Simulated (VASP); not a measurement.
Crystal: TePdSe2O.

```
CELL_PARAMETERS angstrom
4.67343 0.00000 0.00000
0.00000 4.67343 0.00000
0.00000 0.00000 4.65348
ATOMIC_POSITIONS crystal
Te 0.00000 0.00000 0.00000
Pd 0.50000 0.50000 0.50000
Se 0.00000 0.50000 0.50000
Se 0.50000 0.00000 0.50000
O 0.50000 0.50000 0.00000
```

The cell was generated, and may not be a known phase.

| Property | Result |
| --- | --- |
| Program | VASP 6.6.1 |
| Task | relaxation of cell and atoms |
| Functional | PBE |
| Potentials or basis | VASP PAW PBE potentials, release 64 (Te, Pd, Se, O) |
| Cutoff | 600 eV |
| k mesh | 8 × 8 × 8 |
| Occupations | gaussian, width 0.1 eV |
| Spin | no spin polarisation |

At the start: pressure 1.4 GPa; volume 20.33 Å³/atom.

Problem. How do energy, volume and symmetry change on relaxing?

Solution. Over 9 steps the energy falls by 342.5 meV/atom and the volume is 20.02 Å³/atom (-1.5 %); space group P4/mmm (No. 123, to 0.1 Å) before and after.

Step by step:
| step | energy change (eV) | largest force (eV/Å) | pressure (GPa) | volume (Å³) |
| --- | --- | --- | --- | --- |
| 1 | 0.0000 | 0.0000 | 1.38 | 101.64 |
| 2 | -1.1358 | 0.0000 | -3.60 | 103.53 |
| 3 | -1.6513 | 0.0000 | -1.99 | 103.85 |
| 4 | -1.6623 | 0.0000 | -3.36 | 103.98 |
| 5 | -1.6745 | 0.0000 | -3.07 | 103.96 |
| 6 | -1.6568 | 0.0000 | 3.59 | 97.18 |
| 7 | -1.7080 | 0.0000 | -0.35 | 100.83 |
| 8 | -1.7125 | 0.0000 | -0.06 | 100.19 |
| 9 | -1.7125 | 0.0000 | -0.02 | 100.12 |

Final structure:
```xyz
5
Lattice="5.1161 0.0000 0.0000 0.0000 5.1161 0.0000 0.0000 0.0000 3.8250" Properties=species:S:1:pos:R:3 pbc="T T T"
Te    0.0000    0.0000    0.0000
Pd    2.5581    2.5581    1.9125
Se    0.0000    2.5581    1.9125
Se    2.5581    0.0000    1.9125
O     2.5581    2.5581    0.0000
```

Caveat: the highest band is partly filled, so the run has too few bands; a cell axis changed by over 15 % at a fixed basis, so the end point is rough.

Time and hardware: the PBE cell relaxation behind this (5 atoms in its input) took 11 min (wall time) on one MPI rank of Intel Xeon 6975P-C (Granite Rapids). Launch command: `mpirun -np 1 vasp_std > vasp.out`. The host was shared, so the time is rough.
